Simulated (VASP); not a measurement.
# Si (Fd-3m) in VASP: single point with PBE

Aim: the single point of Si with PBE.

Everything below comes from runs of VASP 6.6.1. Logs are shortened: lines on timing, memory, paths and dates and some standing lists are left out, and cuts for length are marked.

## (1) The cell of the first run

The structure is cubic, space group Fd-3m (No. 227). The conventional cell has a = 5.470 Å, b = 5.470 Å, c = 5.470 Å, α = 90.00°, β = 90.00°, γ = 90.00°. Si (site symmetry -43m) has 4 Si at 2.37 Å within 3.1 Å.

## (2) Single point, PBE

INCAR

```
PREC = Accurate ; ENCUT = 500
EDIFF = 1E-6 ; ISMEAR = -4
SIGMA = 0.02 ; LREAL = F
LASPH = T ; NELM = 120
ALGO = Normal ; ISIF = 2
LWAVE = F ; LCHARG = T
GGA = PE ; LELF = T
LVHAR = T ; NBANDS = 11
GGA_COMPAT = F
```

KPOINTS

```
Automatic mesh
0
Gamma
  8 8 8
```

POSCAR

```
Si
1.0
    0.0000000000      2.7350468771      2.7350468771
    2.7350468771      0.0000000000      2.7350468771
    2.7350468771      2.7350468771      0.0000000000
Si
2
Direct
    0.7500000000      0.7500000000      0.7500000000
    0.5000000000      0.5000000000      0.5000000000
```

Potentials or basis: VASP PAW PBE potentials, release 64 (Si).

Started as:

```sh
$ cat potpaw_PBE.64/Si/POTCAR > POTCAR
$ mpirun -np 1 vasp_std > vasp.out
```

OUTCAR:

```text
PREC = Accurate
   ENCUT = 500
   EDIFF = 1E-6
   ISMEAR = -4
   LREAL = F
   LASPH = T
   NELM = 120
   ISIF = 2
   GGA = PE

 ion  position               nearest neighbor table
   1  0.750  0.750  0.750-   2 2.37   2 2.37   2 2.37   2 2.37
   2  0.500  0.500  0.500-   1 2.37   1 2.37   1 2.37   1 2.37

  LATTYP: Found a face centered cubic cell.
 ALAT       =     5.4700937542

  Lattice vectors:

 A1 = (   0.0000000000,   2.7350468771,   2.7350468771)
 A2 = (   2.7350468771,   0.0000000000,   2.7350468771)
 A3 = (   2.7350468771,   2.7350468771,   0.0000000000)

Analysis of symmetry for initial positions (statically):
=====================================================================
 Subroutine PRICEL returns:
 Original cell was already a primitive cell.

 Routine SETGRP: Setting up the symmetry group for a
 face centered cubic supercell.

 Subroutine GETGRP returns: Found 48 space group operations
 (whereof 24 operations were pure point group operations)
 out of a pool of 48 trial point group operations.

The static configuration has the point symmetry T_d .
 The point group associated with its full space group is O_h .

Analysis of symmetry for dynamics (positions and initial velocities):
=====================================================================
 Subroutine PRICEL returns:
 Original cell was already a primitive cell.

 Routine SETGRP: Setting up the symmetry group for a
 face centered cubic supercell.

 Subroutine GETGRP returns: Found 48 space group operations
 (whereof 24 operations were pure point group operations)
 out of a pool of 48 trial point group operations.

The dynamic configuration has the point symmetry T_d .
 The point group associated with its full space group is O_h .

 Subroutine INISYM returns: Found 48 space group operations
 (whereof 24 operations are pure point group operations),
 and found     1 'primitive' translations

----------------------------------------------------------------------------------------

                                     Primitive cell

  volume of cell :      40.9189

  direct lattice vectors                    reciprocal lattice vectors
     0.000000000  2.735046877  2.735046877    -0.182812223  0.182812223  0.182812223
     2.735046877  0.000000000  2.735046877     0.182812223 -0.182812223  0.182812223
     2.735046877  2.735046877  0.000000000     0.182812223  0.182812223 -0.182812223

  length of vectors
     3.867940387  3.867940387  3.867940387     0.316640059  0.316640059  0.316640059

  position of ions in fractional coordinates (direct lattice)
     0.750000000  0.750000000  0.750000000
     0.500000000  0.500000000  0.500000000

  ion indices of the primitive-cell ions
   primitive index   ion index
                 1           1
                 2           2

----------------------------------------------------------------------------------------

 KPOINTS: Automatic mesh

Automatic generation of k-mesh.
 Grid dimensions read from file:
 generate k-points for:    8    8    8

 Generating k-lattice:

  Cartesian coordinates                     Fractional coordinates (reciprocal lattice)
    -0.022851528  0.022851528  0.022851528     0.125000000  0.000000000  0.000000000
     0.022851528 -0.022851528  0.022851528     0.000000000  0.125000000  0.000000000
     0.022851528  0.022851528 -0.022851528     0.000000000  0.000000000  0.125000000

  Length of vectors
     0.039580007  0.039580007  0.039580007

  Shift w.r.t. Gamma in fractional coordinates (k-lattice)
     0.000000000  0.000000000  0.000000000

 TETIRR: Found     76 inequivalent tetrahedra from     3072

 Subroutine IBZKPT returns following result:
 ===========================================

 Found     29 irreducible k-points:

 Following reciprocal coordinates:
            Coordinates               Weight
  0.000000  0.000000  0.000000      1.000000
  0.125000  0.000000  0.000000      8.000000
  0.250000  0.000000  0.000000      8.000000
  0.375000  0.000000  0.000000      8.000000
  0.500000  0.000000  0.000000      4.000000
  0.125000  0.125000  0.000000      6.000000
[... 16 lines left out ...]
  0.500000  0.250000  0.125000     48.000000
 -0.375000  0.250000  0.125000     24.000000
 [... further k-points ...]
   k-points           NKPTS =     29   k-points in BZ     NKDIM =     29   number of bands    NBANDS=     11
   number of dos      NEDOS =    301   number of ions     NIONS =      2
   total plane-waves  NPLWV =  21952
   dimension x,y,z NGX =    28 NGY =   28 NGZ =   28
   dimension x,y,z NGXF=    56 NGYF=   56 NGZF=   56
   ions per type =               2
   NGX,Y,Z   is equivalent  to a cutoff of  12.03, 12.03, 12.03 a.u.
   NGXF,Y,Z  is equivalent  to a cutoff of  24.07, 24.07, 24.07 a.u.
 SYSTEM =  unknown system
   PREC   = accura    normal or accurate (medium, high low for compatibility)
   ISTART =      0    job   : 0-new  1-cont  2-samecut
   ICHARG =      2    charge: 1-file 2-atom 10-const
   ISPIN  =      1    spin polarized calculation?
   LNONCOLLINEAR =      F non collinear calculations
   LSORBIT =      F    spin-orbit coupling
   LASPH  =      T    aspherical Exc in radial PAW
   ENCUT  =  500.0 eV  36.75 Ry    6.06 a.u.   7.05  7.05  7.05*2*pi/ulx,y,z
   NELM   =    120;   NELMIN=  2; NELMDL= -5     # of ELM steps
   EDIFF  = 0.1E-05   stopping-criterion for ELM
   LREAL  =      F    real-space projection
   EDIFFG = 0.1E-04   stopping-criterion for IOM
   NSW    =      0    number of steps for IOM
   IBRION =     -1    ionic relax: 0-MD 1-quasi-New 2-CG
   NFREE  =      0    steps in history (QN), initial steepest desc. (CG)
   ISIF   =      2    stress and relaxation
   ISYM   =      2    0-nonsym 1-usesym 2-fastsym
   POTIM  = 0.5000    time-step for ionic-motion
   TEBEG  =    0.0;   TEEND  =   0.0 temperature during run
   PSTRESS=    0.0 pullay stress
   NELECT =       8.0000    total number of electrons
   NUPDOWN=      -1.0000    fix difference up-down
   EMIN   =  10.00;   EMAX   =-10.00  energy-range for DOS
   EFERMI =   0.00;   METHOD = LEGACY
   ISMEAR =    -4;   SIGMA  =   0.02  broadening in eV -4-tet -1-fermi 0-gaus
   EFERMI_NEDOS =   21; number of points for ismear=-14 and -15
   IALGO  =     38    algorithm
   IMIX   =      4    mixing-type and parameters
     AMIX     =   0.40;   BMIX     =  1.00
     AMIX_MAG =   1.60;   BMIX_MAG =  1.00
  volume/ion in A,a.u.               =      20.46       138.07
  Fermi-wavevector in a.u.,A,eV,Ry     =   0.950160  1.795542 12.283393  0.902804
  Thomas-Fermi vector in A             =   2.078511
   LORBIT       =      0    0 simple, 1 ext, 2 COOP (PROOUT), +10 PAW based schemes
   GGA     = PE    functional components
   LHFCALC =     F    Hartree Fock is set to
   AEXX    =    0.0000 exact exchange contribution
   IVDW    =     0    specifies the selected vdW correction
   LEPSILON=     F    determine dielectric tensor
   LRPA    =     F    only Hartree local field effects (RPA)
 non-spin polarized calculation
 Fermi weights with tetrahedron method witout Bloechl corrections
  energy-cutoff  :      500.00
  volume of cell :       40.92
 maximum number of plane-waves:      1056
   NGX = 15   NGY = 15   NGZ = 15

 number of electron       8.0000000 magnetization

 Free energy of the ion-electron system (eV)
  ---------------------------------------------------
  ext. energy  EPLUGINS =         0.00000000
  ---------------------------------------------------
  free energy    TOTEN  =       -10.84606292 eV

  energy without entropy =      -10.84606292  energy(sigma->0) =      -10.84606292

 E-fermi :   5.7007     XC(G=0):  -9.3237

 val. band max:        5.6098994096   @ k =   0.0000   0.0000   0.0000
 cond. band min:       6.2610693014   @ k =   0.3750   0.3750   0.0000
 fundamental gap:      0.6511698918
 Fermi energy:         5.7006661373

 k-point     1 :       0.0000    0.0000    0.0000
  band No.  band energies     occupation
      1      -6.2000      2.00000
      2       5.6099      2.00000
      3       5.6099      2.00000
      4       5.6099      2.00000
      5       8.1660      0.00000
      6       8.1660      0.00000
      7       8.1660      0.00000
      8       8.7353      0.00000
      9      13.3181      0.00000
     10      13.3181      0.00000
     11      13.4840      0.00000

 k-point     2 :       0.1250    0.0000    0.0000
  band No.  band energies     occupation
      1      -5.9996      2.00000
      2       4.0193      2.00000
      3       5.3277      2.00000
      4       5.3277      2.00000
      5       8.0505      0.00000
      6       8.5812      0.00000
      7       8.5812      0.00000
      8      10.1363      0.00000
      9      12.8455      0.00000
     10      12.8455      0.00000
     11      14.2594      0.00000

 k-point     3 :       0.2500    0.0000    0.0000
  band No.  band energies     occupation
      1      -5.4156      2.00000
      2       1.7249      2.00000
      3       4.8653      2.00000
      4       4.8653      2.00000
      5       7.5665      0.00000
      6       9.0991      0.00000
      7       9.0991      0.00000
      8      12.3549      0.00000
      9      12.7963      0.00000
     10      12.7963      0.00000
     11      14.5369      0.00000
[... 267 lines left out ...]
 k-point    23 :       0.5000    0.2500    0.1250
  band No.  band energies     occupation
      1      -4.0271      2.00000
      2      -0.1762      2.00000
      3       2.3558      2.00000
      4       3.7236      2.00000
      5       8.4736      0.00000
      6       9.1387      0.00000
      7      10.5861      0.00000
      8      11.4862      0.00000
      9      14.5377      0.00000
     10      15.2331      0.00000
     11      17.5090      0.00000

 k-point    24 :      -0.3750    0.2500    0.1250
  band No.  band energies     occupation
      1      -3.3935      2.00000
      2      -1.0949      2.00000
      3       2.2244      2.00000
      4       3.5008      2.00000
      5       8.6320      0.00000
      6       8.7564      0.00000
      7      11.4545      0.00000
      8      12.6743      0.00000
      9      12.9140      0.00000
     10      16.1152      0.00000
     11      17.1583      0.00000

 [... further k-points ...]

------------------------ aborting loop because EDIFF is reached ----------------------------------------

  FORCE on cell =-STRESS in cart. coord.  units (eV):
  Direction    XX          YY          ZZ          XY          YZ          ZX
  --------------------------------------------------------------------------------------
  -------------------------------------------------------------------------------------
  Total       -0.0165894     -0.0165894     -0.0165894      0.0000000     -0.0000000      0.0000000
  in kB       -0.6495579     -0.6495579     -0.6495579      0.0000000     -0.0000000      0.0000000
  external PRESSURE =      -0.6495579 kB  Pullay stress =       0.0000000 kB

 VOLUME and BASIS-vectors are now :
 -----------------------------------------------------------------------------
  energy-cutoff  :      500.00
  volume of cell :       40.92
      direct lattice vectors                 reciprocal lattice vectors
     0.000000000  2.735046877  2.735046877    -0.182812223  0.182812223  0.182812223
     2.735046877  0.000000000  2.735046877     0.182812223 -0.182812223  0.182812223
     2.735046877  2.735046877  0.000000000     0.182812223  0.182812223 -0.182812223

 POSITION                                       TOTAL-FORCE (eV/Angst)
 -----------------------------------------------------------------------------------
      4.10257      4.10257      4.10257         0.000000      0.000000     -0.000000
      2.73505      2.73505      2.73505        -0.000000     -0.000000      0.000000
 -----------------------------------------------------------------------------------
    total drift:                                0.000000      0.000000     -0.000000

  FREE ENERGIE OF THE ION-ELECTRON SYSTEM (eV)
  ---------------------------------------------------
  free  energy   TOTEN  =       -10.8460629184 eV

  energy  without entropy=      -10.8460629184  energy(sigma->0) =      -10.84606292
```

It took 7.6 s on 1 thread of AMD EPYC 7R13 (Zen 3), shared host; peak memory 0.12 GiB.

Results:

| Quantity | Value |
| --- | --- |
| Free energy | -10.8461 eV |
| Pressure | -0.1 GPa |
| Band gap on the k mesh | 0.65 eV (least direct gap 2.56 eV) |

Levels at points of the mesh, in eV from the valence-band top:
| k point | band 1 | band 2 | band 3 | band 4 | band 5 | band 6 | band 7 | band 8 | band 9 |
| --- | --- | --- | --- | --- | --- | --- | --- | --- | --- |
| (0.00, 0.00, 0.00) | -11.81 | 0.00 | 0.00 | 0.00 | 2.56 | 2.56 | 2.56 | 3.13 | 7.71 |
| (0.50, 0.00, 0.00) | -9.53 | -6.87 | -1.18 | -1.18 | 1.46 | 3.35 | 3.35 | 7.70 | 10.49 |
| (0.50, 0.50, 0.00) | -7.74 | -7.74 | -2.79 | -2.79 | 0.75 | 0.75 | 9.93 | 9.93 | 10.90 |

Caveat: semilocal functionals underestimate gaps, and a narrow one can read as zero. A k mesh can miss the band edges.
